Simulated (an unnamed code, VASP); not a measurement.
**C in VASP and in the unnamed code**

INCAR

```
SYSTEM = C
PREC = Accurate ; ENCUT = 520
EDIFF = 1E-6 ; ISMEAR = 0
SIGMA = 0.15 ; LREAL = .FALSE.
LASPH = .TRUE. ; NELM = 100
ALGO = Normal ; ISIF = 2
LWAVE = .FALSE. ; LCHARG = .FALSE.
GGA = PE ; NBANDS = 16
```

KPOINTS

```
regular mesh
0
G
  18 18 6
  0 0 0
```

The input POSCAR:

```
C
1.0
    1.2908711330     -2.0862746128      0.0000000000
    1.2908711330      2.0862746128      0.0000000000
    0.0000000000      0.0000000000      8.7070207245
C
4
Direct
    0.0833329406      0.9166670594      0.7503043452
    0.5833329406      0.4166670594      0.2496956548
    0.9166670594      0.0833329406      0.2496956548
    0.4166670594      0.5833329406      0.7503043452
```

Input for the unnamed code:

```yaml
crystal:
  lattice:
    - [1.290871133, -2.0862746128, 0.0]
    - [1.290871133, 2.0862746128, 0.0]
    - [0.0, 0.0, 8.7070207245]
  atoms:
    - { symbol: C, position: [0.0833329406, 0.9166670594, 0.7503043452] }
    - { symbol: C, position: [0.5833329406, 0.4166670594, 0.2496956548] }
    - { symbol: C, position: [0.9166670594, 0.0833329406, 0.2496956548] }
    - { symbol: C, position: [0.4166670594, 0.5833329406, 0.7503043452] }
basis:
  ecutwfc: 520.0
kpoints:
  mp_grid: { grid: [18, 18, 6] }
hamiltonian:
  xc: pbe
  pseudopotentials: { kind: paw, paw: { folder: soft_1 } }
scf:
  occupations: { method: gaussian, width: 0.15 }
output:
  forces: true
  stress: true
  eigenvalues: true
```

Change from the starting cell: normal strain along x +0.0467, normal strain along y -0.0233.

Alike in both runs: task single point; functional PBE; k mesh 18 × 18 × 6; occupations gaussian, width 0.15 eV; no spin polarisation.

|  | VASP | unnamed code |
| --- | --- | --- |
| version | VASP 6.6.1 | unnamed code |
| potentials or method | VASP PAW PBE potentials, release 64 (C) | scalar-relativistic, plane waves, PAW |
| plane-wave cutoff (eV) | 520 | 520 |
| valence electrons in the cell | 16 | 16 |

```csv
,VASP,unnamed code,unnamed code less VASP
gap on the k mesh at the Fermi level (eV),0.74,0.74,-0.002
least direct gap on the mesh (eV),0.74,0.74,-0.002
pressure (GPa),-5.4,-5.8,-0.32
"traceless stress, the component that is largest in VASP (GPa)",-25.44,-25.57,-0.128
rms of the force components (eV/Å),0.424,0.416,-0.0077
```

Atom by atom the forces differ by 0.008 eV/Å (rms over components).

Run times:

|  | VASP | unnamed code |
| --- | --- | --- |
| wall time | not given | 11 s |
| run on | 1 core | 2 threads |
| processor | AMD EPYC 7R43 (Zen 3) | Arm Neoverse V1 |
| launch command | `mpirun -np 1 vasp_std > vasp.out` | `dft run input.yaml --threads 2 --pin off --max-ram 4096MiB --backend cpu --events-out ev --progress --plain --runs-dir out` |

Each run was timed once on a shared host, so it is rough. A time includes anything else that the run computed. The unnamed code was a development build. These times show the scale of the cost.
